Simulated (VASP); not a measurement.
A run of VASP 6.6.1 is set up as follows.

File POSCAR:

```
BaS
1.0
    0.0000000000      3.2119099264      3.2119099264
    3.2119099264      0.0000000000      3.2119099264
    3.2119099264      3.2119099264      0.0000000000
Ba S
1 1
Direct
    0.0000000000      0.0000000000      0.0000000000
    0.5000000000      0.5000000000      0.5000000000
```

Contents of INCAR.step1:

```
  PREC = Accurate
  ENCUT = 500
  EDIFF = 1E-8
  ISMEAR = 0
  SIGMA = 0.01
  LREAL = False
  LASPH = True
  NELM = 100
  ALGO = Normal
  LWAVE = True
  LCHARG = False
  GGA = PE
```

Contents of INCAR.step2:

```
  PREC = Accurate
  ENCUT = 500
  EDIFF = 1E-8
  ISMEAR = 0
  SIGMA = 0.01
  LREAL = False
  LASPH = True
  NELM = 1
  ALGO = Exact
  LWAVE = True
  LCHARG = False
  GGA = PE
  NBANDS = 96
  LOPTICS = True
  ISTART = 1
```

File INCAR.step3:

```
  PREC = Accurate
  ENCUT = 500
  EDIFF = 1E-8
  ISMEAR = 0
  SIGMA = 0.01
  LREAL = False
  LASPH = True
  ALGO = EVGW0
  LWAVE = False
  LCHARG = False
  GGA = PE
  NELMGW = 1
  NBANDS = 96
  ENCUTGW = 150.0
  NOMEGA = 48
  PRECFOCK = Fast
  ISTART = 1
  NBANDSGW = 16
```

The input KPOINTS:

```
regular mesh
0
Gamma
  4 4 4
```

Potentials or basis: VASP PAW PBE potentials, release 64 (Ba_sv_GW, S_GW).

Launch:

```console
$ cat potpaw_PBE.64/Ba_sv_GW/POTCAR potpaw_PBE.64/S_GW/POTCAR > POTCAR
$ cp INCAR.step1 INCAR
$ mpirun -np 1 vasp_std > vasp.out
$ cp INCAR.step2 INCAR
$ mpirun -np 1 vasp_std > vasp.out
$ cp INCAR.step3 INCAR
$ mpirun -np 1 vasp_std > vasp.out
```

**Question.** What does it give for the quasiparticle gap?

**Answer.** 3.40 eV.

**Question.** Predict the least direct quasiparticle gap.

**Answer.** 3.55 eV.

**Question.** Estimate the band gap on the k mesh, mean-field level.

**Answer.** 2.23 eV, indirect (least direct gap 2.34 eV).

Caveat: the k points lie up to 0.42 Å⁻¹ apart; bands, screening cutoff and mesh are small and nothing is extrapolated, so the quasiparticle values aren't converged; spin-orbit coupling is left out, which moves the levels of the heavy elements. A k mesh can miss the band edges.

Cost: the VASP run behind this (2 atoms in its input) took 7.5 min on one MPI rank of Intel Xeon 8259CL. The host was shared, so the time is rough.
